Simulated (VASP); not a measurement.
# RaCl2 (R-3m) in VASP: relaxation of shape and atoms at fixed volume with PBEsol

Aim: the relaxation of shape and atoms at fixed volume of RaCl2 with PBEsol.

Program: VASP 6.6.1. These are calculated values, not measurements. Logs are shortened: lines on timing, memory, paths and dates and some standing lists are left out, and cuts for length are marked.

**1. The cell of the first run**

The structure is trigonal, space group R-3m (No. 166). The conventional cell has a = 4.917 Å, b = 4.917 Å, c = 22.794 Å, α = 90.00°, β = 90.00°, γ = 120.00°. Within 4.1 Å of Ra (site symmetry -3m) lie 6 Cl at 3.13 Å. Cl (site symmetry 3m) has 3 Ra at 3.13 Å and 3 Cl at 3.89 Å within 4.1 Å.

**2. Relaxation of shape and atoms at fixed volume, PBEsol**

INCAR reads:

```
SYSTEM = RaCl2
  PREC = Accurate
  ENCUT = 600
  EDIFF = 1E-6
  ISMEAR = 0
  SIGMA = 0.05
  LREAL = .False.
  LASPH = .True.
  NELM = 60
  ALGO = Fast
  ISIF = 4
  LWAVE = .False.
  LCHARG = .False.
  GGA = PS
  IBRION = 2
  NSW = 60
  EDIFFG = -0.01
```

KPOINTS reads:

```
Automatic mesh
0
Gamma
  6 6 6
  0 0 0
```

POSCAR reads:

```
RaCl2
1.0
    2.4585280437      1.4194318280      7.5980504561
   -2.4585280437      1.4194318280      7.5980504561
    0.0000000000     -2.8388636556      7.5980504562
Ra Cl
1 2
Direct
    0.0000000000      0.0000000000      0.0000000000
    0.2750054653      0.2750054653      0.2750054653
    0.7249945347      0.7249945347      0.7249945347
```

Potentials or basis: VASP PAW PBE potentials, release 64 (Ra_sv, Cl).

The run is started by

```sh
$ cat potpaw_PBE.64/Ra_sv/POTCAR potpaw_PBE.64/Cl/POTCAR > POTCAR
$ mpirun -np 1 vasp_std > vasp.out
```

OUTCAR:

```text
SYSTEM = RaCl2
   PREC = Accurate
   ENCUT = 600
   EDIFF = 1E-6
   ISMEAR = 0
   LREAL = .False.
   LASPH = .True.
   NELM = 60
   ISIF = 4
   GGA = PS
   IBRION = 2
   NSW = 60
   EDIFFG = -0.01

 ion  position               nearest neighbor table
   1  0.000  0.000  0.000-   3 3.13   3 3.13   2 3.13   2 3.13   3 3.13   2 3.13
   2  0.275  0.275  0.275-   1 3.13   1 3.13   1 3.13
   3  0.725  0.725  0.725-   1 3.13   1 3.13   1 3.13

  LATTYP: Found a trigonal (rhomboedric) cell.
 ALAT       =     8.1110737630
 COS(alpha) =     0.8162515743

  Lattice vectors:

 A1 = (   2.4585280437,   1.4194318280,   7.5980504561)
 A2 = (  -2.4585280437,   1.4194318280,   7.5980504561)
 A3 = (   0.0000000000,  -2.8388636556,   7.5980504562)

Analysis of symmetry for initial positions (statically):
=====================================================================
 Subroutine PRICEL returns:
 Original cell was already a primitive cell.

 Routine SETGRP: Setting up the symmetry group for a
 trigonal (rhombohedral) supercell.

 Subroutine GETGRP returns: Found 12 space group operations
 (whereof 12 operations were pure point group operations)
 out of a pool of 12 trial point group operations.

The static configuration has the point symmetry D_3d.

Analysis of symmetry for dynamics (positions and initial velocities):
=====================================================================
 Subroutine PRICEL returns:
 Original cell was already a primitive cell.

 Routine SETGRP: Setting up the symmetry group for a
 trigonal (rhombohedral) supercell.

 Subroutine GETGRP returns: Found 12 space group operations
 (whereof 12 operations were pure point group operations)
 out of a pool of 12 trial point group operations.

The dynamic configuration has the point symmetry D_3d.

 Subroutine INISYM returns: Found 12 space group operations
 (whereof 12 operations are pure point group operations),
 and found     1 'primitive' translations

----------------------------------------------------------------------------------------

                                     Primitive cell

  volume of cell :     159.0901

  direct lattice vectors                    reciprocal lattice vectors
     2.458528044  1.419431828  7.598050456     0.203373722  0.117417873  0.043870903
    -2.458528044  1.419431828  7.598050456    -0.203373722  0.117417873  0.043870903
     0.000000000 -2.838863656  7.598050456     0.000000000 -0.234835747  0.043870903

  length of vectors
     8.111073763  8.111073763  8.111073763     0.238898481  0.238898481  0.238898481

  position of ions in fractional coordinates (direct lattice)
     0.000000000  0.000000000  0.000000000
     0.275005465  0.275005465  0.275005465
     0.724994535  0.724994535  0.724994535

  ion indices of the primitive-cell ions
   primitive index   ion index
                 1           1
                 2           2
                 3           3

----------------------------------------------------------------------------------------

 KPOINTS: Automatic mesh

Automatic generation of k-mesh.
 Grid dimensions read from file:
 generate k-points for:    6    6    6

 Generating k-lattice:

  Cartesian coordinates                     Fractional coordinates (reciprocal lattice)
     0.033895620  0.019569646  0.007311817     0.166666667  0.000000000  0.000000000
    -0.033895620  0.019569646  0.007311817     0.000000000  0.166666667  0.000000000
     0.000000000 -0.039139291  0.007311817     0.000000000  0.000000000  0.166666667

  Length of vectors
     0.039816413  0.039816413  0.039816413

  Shift w.r.t. Gamma in fractional coordinates (k-lattice)
     0.000000000  0.000000000  0.000000000

 Subroutine IBZKPT returns following result:
 ===========================================

 Found     32 irreducible k-points:

 Following reciprocal coordinates:
            Coordinates               Weight
  0.000000  0.000000  0.000000      1.000000
  0.166667 -0.000000  0.000000      6.000000
  0.333333 -0.000000  0.000000      6.000000
  0.500000 -0.000000  0.000000      3.000000
  0.166667  0.166667  0.000000      6.000000
  0.333333  0.166667  0.000000     12.000000
[... 16 lines left out ...]
  0.500000  0.500000  0.166667      6.000000
 -0.333333  0.500000  0.166667     12.000000
 [... further k-points ...]
   k-points           NKPTS =     32   k-points in BZ     NKDIM =     32   number of bands    NBANDS=     16
   number of dos      NEDOS =    301   number of ions     NIONS =      3
   total plane-waves  NPLWV = 343000
   dimension x,y,z NGX =    70 NGY =   70 NGZ =   70
   dimension x,y,z NGXF=   140 NGYF=  140 NGZF=  140
   ions per type =               1   2
   NGX,Y,Z   is equivalent  to a cutoff of  14.35, 14.35, 14.35 a.u.
   NGXF,Y,Z  is equivalent  to a cutoff of  28.69, 28.69, 28.69 a.u.
 SYSTEM =  RaCl2
   PREC   = accura    normal or accurate (medium, high low for compatibility)
   ISTART =      0    job   : 0-new  1-cont  2-samecut
   ICHARG =      2    charge: 1-file 2-atom 10-const
   ISPIN  =      1    spin polarized calculation?
   LNONCOLLINEAR =      F non collinear calculations
   LSORBIT =      F    spin-orbit coupling
   LASPH  =      T    aspherical Exc in radial PAW
   ENCUT  =  600.0 eV  44.10 Ry    6.64 a.u.  16.20 16.20 16.20*2*pi/ulx,y,z
   NELM   =     60;   NELMIN=  2; NELMDL= -5     # of ELM steps
   EDIFF  = 0.1E-05   stopping-criterion for ELM
   LREAL  =      F    real-space projection
   EDIFFG = -.1E-01   stopping-criterion for IOM
   NSW    =     60    number of steps for IOM
   IBRION =      2    ionic relax: 0-MD 1-quasi-New 2-CG
   NFREE  =      1    steps in history (QN), initial steepest desc. (CG)
   ISIF   =      4    stress and relaxation
   ISYM   =      2    0-nonsym 1-usesym 2-fastsym
   POTIM  = 0.5000    time-step for ionic-motion
   TEBEG  =    0.0;   TEEND  =   0.0 temperature during run
   PSTRESS=    0.0 pullay stress
   NELECT =      24.0000    total number of electrons
   NUPDOWN=      -1.0000    fix difference up-down
   EMIN   =  10.00;   EMAX   =-10.00  energy-range for DOS
   EFERMI =   0.00;   METHOD = LEGACY
   ISMEAR =     0;   SIGMA  =   0.05  broadening in eV -4-tet -1-fermi 0-gaus
   EFERMI_NEDOS =   21; number of points for ismear=-14 and -15
   IALGO  =     68    algorithm
   IMIX   =      4    mixing-type and parameters
     AMIX     =   0.40;   BMIX     =  1.00
     AMIX_MAG =   1.60;   BMIX_MAG =  1.00
  volume/ion in A,a.u.               =      53.03       357.86
  Fermi-wavevector in a.u.,A,eV,Ry     =   0.871494  1.646884 10.333640  0.759501
  Thomas-Fermi vector in A             =   1.990609
   LORBIT       =      0    0 simple, 1 ext, 2 COOP (PROOUT), +10 PAW based schemes
   GGA     = PS    functional components
   LHFCALC =     F    Hartree Fock is set to
   AEXX    =    0.0000 exact exchange contribution
   IVDW    =     0    specifies the selected vdW correction
   LEPSILON=     F    determine dielectric tensor
   LRPA    =     F    only Hartree local field effects (RPA)
 conjugate gradient relaxation of ions
 non-spin polarized calculation
 RMM-DIIS sequential band-by-band and
 Gauss-broadening in eV      SIGMA  =   0.05
  energy-cutoff  :      600.00
  volume of cell :      159.09
 maximum number of plane-waves:      5333
 NGX is ok and might be reduce to    70
   NGX = 33   NGY = 33   NGZ = 33

 number of electron      24.0000001 magnetization

 Free energy of the ion-electron system (eV)
  ---------------------------------------------------
  ext. energy  EPLUGINS =         0.00000000
  ---------------------------------------------------
  free energy    TOTEN  =       -12.67258823 eV

  energy without entropy =      -12.67258823  energy(sigma->0) =      -12.67258823

 E-fermi :  -2.4024     XC(G=0):  -6.0397

 val. band max:       -2.7262324688   @ k =  -0.1667   0.1667   0.0000
 cond. band min:       2.3766980649   @ k =   0.0000   0.0000   0.0000
 fundamental gap:      5.1029305337
 Fermi energy:        -2.4023691416

 k-point     1 :       0.0000    0.0000    0.0000
  band No.  band energies     occupation
      1     -29.3359      2.00000
      2     -14.9293      2.00000
      3     -14.9044      2.00000
      4     -11.0640      2.00000
      5     -11.0640      2.00000
      6     -10.9028      2.00000
[... 8 lines left out ...]
     15       4.0710      0.00000
     16       5.2166      0.00000

 k-point     2 :       0.1667   -0.0000    0.0000
  band No.  band energies     occupation
      1     -29.3329      2.00000
      2     -14.9866      2.00000
      3     -14.8885      2.00000
      4     -11.0945      2.00000
      5     -11.0290      2.00000
      6     -10.9382      2.00000
[... 8 lines left out ...]
     15       4.3110      0.00000
     16       5.0601      0.00000

 k-point     3 :       0.3333   -0.0000    0.0000
  band No.  band energies     occupation
      1     -29.3270      2.00000
      2     -15.0949      2.00000
      3     -14.8563      2.00000
      4     -11.1636      2.00000
      5     -11.1538      2.00000
      6     -10.8028      2.00000
[... 8 lines left out ...]
     15       4.6764      0.00000
     16       4.9403      0.00000

 k-point     4 :       0.5000   -0.0000    0.0000
  band No.  band energies     occupation
      1     -29.3241      2.00000
      2     -15.1463      2.00000
      3     -14.8399      2.00000
      4     -11.2385      2.00000
      5     -11.1827      2.00000
      6     -10.7265      2.00000
[... 8 lines left out ...]
     15       4.9635      0.00000
     16       5.4056      0.00000
[... 324 lines left out ...]
 k-point    22 :      -0.1667    0.3333    0.1667
  band No.  band energies     occupation
      1     -29.3241      2.00000
      2     -15.1006      2.00000
      3     -14.8946      2.00000
      4     -11.2282      2.00000
      5     -11.0899      2.00000
      6     -10.8257      2.00000
[... 8 lines left out ...]
     15       4.5403      0.00000
     16       5.5127      0.00000

 k-point    23 :       0.5000    0.5000    0.1667
  band No.  band energies     occupation
      1     -29.3270      2.00000
      2     -15.0949      2.00000
      3     -14.8564      2.00000
      4     -11.1637      2.00000
      5     -11.1538      2.00000
      6     -10.8024      2.00000
[... 8 lines left out ...]
     15       4.7220      0.00000
     16       4.9145      0.00000

 k-point    24 :      -0.3333    0.5000    0.1667
  band No.  band energies     occupation
      1     -29.3241      2.00000
      2     -15.1003      2.00000
      3     -14.8950      2.00000
      4     -11.2284      2.00000
      5     -11.0897      2.00000
      6     -10.8255      2.00000
[... 8 lines left out ...]
     15       4.7199      0.00000
     16       5.0121      0.00000

 [... further k-points ...]
[... 5 lines left out ...]
  --------------------------------------------------------------------------------------
  -------------------------------------------------------------------------------------
  Total       -0.0813308     -0.0813308     -0.0570116      0.0000000      0.0000000      0.0000000
  in kB       -0.8190724     -0.8190724     -0.5741567      0.0000000      0.0000000      0.0000000
  external PRESSURE =      -0.7374338 kB  Pullay stress =       0.0000000 kB

 VOLUME and BASIS-vectors are now :
 -----------------------------------------------------------------------------
  energy-cutoff  :      600.00
  volume of cell :      159.09
      direct lattice vectors                 reciprocal lattice vectors
     2.458528044  1.419431828  7.598050456     0.203373722  0.117417873  0.043870903
    -2.458528044  1.419431828  7.598050456    -0.203373722  0.117417873  0.043870903
     0.000000000 -2.838863656  7.598050456     0.000000000 -0.234835747  0.043870903

 POSITION                                       TOTAL-FORCE (eV/Angst)
 -----------------------------------------------------------------------------------
      0.00000      0.00000      0.00000        -0.000000     -0.000000     -0.000000
      0.00000      0.00000      6.26852         0.000000     -0.000000     -0.009597
      0.00000      0.00000     16.52564         0.000000      0.000000      0.009597
 -----------------------------------------------------------------------------------
    total drift:                                0.000000     -0.000000      0.000000

  FREE ENERGIE OF THE ION-ELECTRON SYSTEM (eV)
  ---------------------------------------------------
  free  energy   TOTEN  =       -12.6725882325 eV

  energy  without entropy=      -12.6725882325  energy(sigma->0) =      -12.67258823

 reached required accuracy - stopping structural energy minimisation
```

Run time: 5.3 min. Hardware: 1 thread of AMD EPYC 9R45 (Zen 5), shared host; peak memory 0.74 GiB.

Results:

* Free energy: -12.6726 eV
* Pressure after relaxing: -0.1 GPa
* Largest force after relaxing: 0.010 eV/Å
* Band gap on the k mesh: 5.10 eV (least direct gap 5.18 eV)

Forces on the atoms (eV/Å):
```
Ra   0.000  0.000  0.000
Cl   0.000  0.000 -0.010
Cl   0.000  0.000  0.010
```

Final structure:
```yaml
crystal:
  lattice:
    - [2.45853, 1.41943, 7.59805]
    - [-2.45853, 1.41943, 7.59805]
    - [0.00000, -2.83886, 7.59805]
  atoms:
    - { symbol: Ra, position: [0.00000, 0.00000, 0.00000] }
    - { symbol: Cl, position: [0.27501, 0.27501, 0.27501] }
    - { symbol: Cl, position: [0.72499, 0.72499, 0.72499] }
```

Caveat: the relaxation stopped at its first step, so nothing moved; the PAW data sets were made with another functional, which shifts forces and pressure a little; spin-orbit coupling is left out, which moves the levels of the heavy elements.
